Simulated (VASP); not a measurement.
Set up this calculation in VASP 6.6.1, as the native input.

```yaml
Task: single point
Functional: LDA
Potentials_or_basis: VASP PAW LDA potentials, release 64 (Al, Ga_d, N)
Cutoff: 600 eV
k_mesh: 9 × 9 × 6
Occupations: gaussian, width 0.05 eV
Spin: no spin polarisation
Dipole_correction: no
Further_INCAR_settings: ALGO = Normal; EDIFF = 1e-06; NBANDS = 21
```

The structure of AlGaN2 lies in POSCAR:

```
AlGaN2
1.0
    3.0509241648      0.0000000000      0.0000000000
   -1.5254620824      2.6421778317      0.0000000000
    0.0000000000      0.0000000000      5.0968937300
Al Ga N
1 1 2
Direct
    0.0000000000      0.0000000000      0.9992637700
    0.6666666667      0.3333333333      0.4971742100
    0.6666666667      0.3333333333      0.1118036400
    0.0000000000      0.0000000000      0.6281583900
```

This cell differs from its parent crystal: strain -0.030 along x and y, +0.000 along z.

One way to write it, as run:

INCAR

```
SYSTEM = AlGaN2
PREC = Accurate
ENCUT = 600
EDIFF = 1E-6
ISMEAR = 0
SIGMA = 0.05
LREAL = .False.
LASPH = .True.
NELM = 120
ALGO = Normal
ISIF = 2
LWAVE = .False.
LCHARG = .True.
LELF = .True.
LVHAR = .True.
NBANDS = 21
GGA_COMPAT = .False.
```

KPOINTS

```
Automatic mesh
0
Gamma
  9 9 6
  0 0 0
```

Potentials or basis: VASP PAW LDA potentials, release 64 (Al, Ga_d, N).

Run with:

```sh
$ cat potpaw_LDA.64/Al/POTCAR potpaw_LDA.64/Ga_d/POTCAR potpaw_LDA.64/N/POTCAR > POTCAR
$ mpirun -np 1 vasp_std > vasp.out
```

It gave:

```yaml
Pressure: 9.3 GPa
Largest_force: 0.462 eV/Å
Band_gap_on_the_k_mesh: 3.23 eV
```

Caveat: the cell differs from its parent crystal (strain -0.030 along x and y, +0.000 along z); the stress differs along the axes, from -0 to 14 GPa.

Run time: 32 s on 1 thread of Intel(R) Xeon(R) Processor (Emerald Rapids), with other jobs on the host, peak memory 0.19 GiB.
